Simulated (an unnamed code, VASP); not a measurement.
## Two plane-wave programs on CsSnI3

INCAR

```
PREC = Accurate ; ENCUT = 600
EDIFF = 1E-6 ; ISMEAR = 0
SIGMA = 0.02 ; LREAL = F
LASPH = T ; NELM = 100
ALGO = Normal ; ISIF = 3
LWAVE = F ; LCHARG = F
GGA = PE ; IVDW = 12
IBRION = 2 ; NSW = 70
EDIFFG = -0.005
```

The input KPOINTS:

```
regular mesh
0
Gamma
  6 6 6
```

Contents of POSCAR:

```
CsSnI3
1.0
    6.2831694884      0.0000000000      0.0000000000
    0.0000000000      6.2831694884      0.0000000000
    0.0000000000      0.0000000000      6.2831694884
Cs Sn I
1 1 3
Direct
    0.0000000000      0.0000000000      0.0000000000
    0.5000000000      0.5000000000      0.5000000000
    0.0000000000      0.5000000000      0.5000000000
    0.5000000000      0.0000000000      0.5000000000
    0.5000000000      0.5000000000      0.0000000000
```

Input for the unnamed code:

```yaml
crystal:
  lattice:
    - [6.2831694884, 0.0, 0.0]
    - [0.0, 6.2831694884, 0.0]
    - [0.0, 0.0, 6.2831694884]
  atoms:
    - { symbol: Cs, position: [0.0, 0.0, 0.0] }
    - { symbol: Sn, position: [0.5, 0.5, 0.5] }
    - { symbol: I, position: [0.0, 0.5, 0.5] }
    - { symbol: I, position: [0.5, 0.0, 0.5] }
    - { symbol: I, position: [0.5, 0.5, 0.0] }
basis:
  ecutwfc: 420
kpoints:
  mp_grid: { grid: [6, 6, 6] }
hamiltonian:
  xc: pbe
  dispersion: d3bj
scf:
  occupations: { method: gaussian, width: 0.02 }
output:
  forces: true
  stress: true
  eigenvalues: true
relax:
  adjacent_minimum: "off"
  f_tol: 0.005
  max_steps: 50
  cell: { stress_tol: 0.05 }
```

Alike in both runs: task relaxation of cell and atoms; functional PBE; dispersion D3(BJ); k mesh 6 × 6 × 6; occupations gaussian, width 0.02 eV; no spin polarisation.

```csv
,VASP,unnamed code
version,VASP 6.6.1,unnamed code
potentials or method,"VASP PAW PBE potentials, release 64 (Cs_sv, Sn_d, I)","scalar-relativistic, plane waves, PAW"
plane-wave cutoff (eV),600,420
valence electrons in the cell,44,74
```

The unnamed code gave:

```
gap on the k mesh at the Fermi level, each at its own relaxed structure (eV)  : 0.25
relaxed volume (Å³/atom)                                                      : 47.14
relaxed length of the cell vector where the two differ most in proportion (Å) : 6.177
```

Problem. What did VASP give for the same quantities?

Solution. gap on the k mesh at the Fermi level, each at its own relaxed structure (eV): 0.26; relaxed volume (Å³/atom): 47.32; relaxed length of the cell vector where the two differ most in proportion (Å): 6.185.

VASP's potentials hold 44 valence electrons a cell and the unnamed code's 74, so a difference there can come from the potentials and not from the codes.

Spin-orbit coupling is off throughout.

Cost of the runs:

|  | unnamed code | VASP |
| --- | --- | --- |
| wall time | 32 s | not given |
| run on | 2 threads | 1 core |
| processor | Arm Neoverse V1 | Intel Xeon Platinum 8375C (Ice Lake) |
| launch command | `dft run input.yaml --threads 2 --pin off --max-ram 5120MiB --backend cpu --events-out ev --progress --plain --runs-dir out` | `mpirun -np 1 vasp_std > vasp.out` |

Each run was timed once on a host shared with other jobs, which can slow it. The unnamed code's time covers its whole relaxation, of 4 steps. The unnamed code was a development build. These times show the scale of the cost.
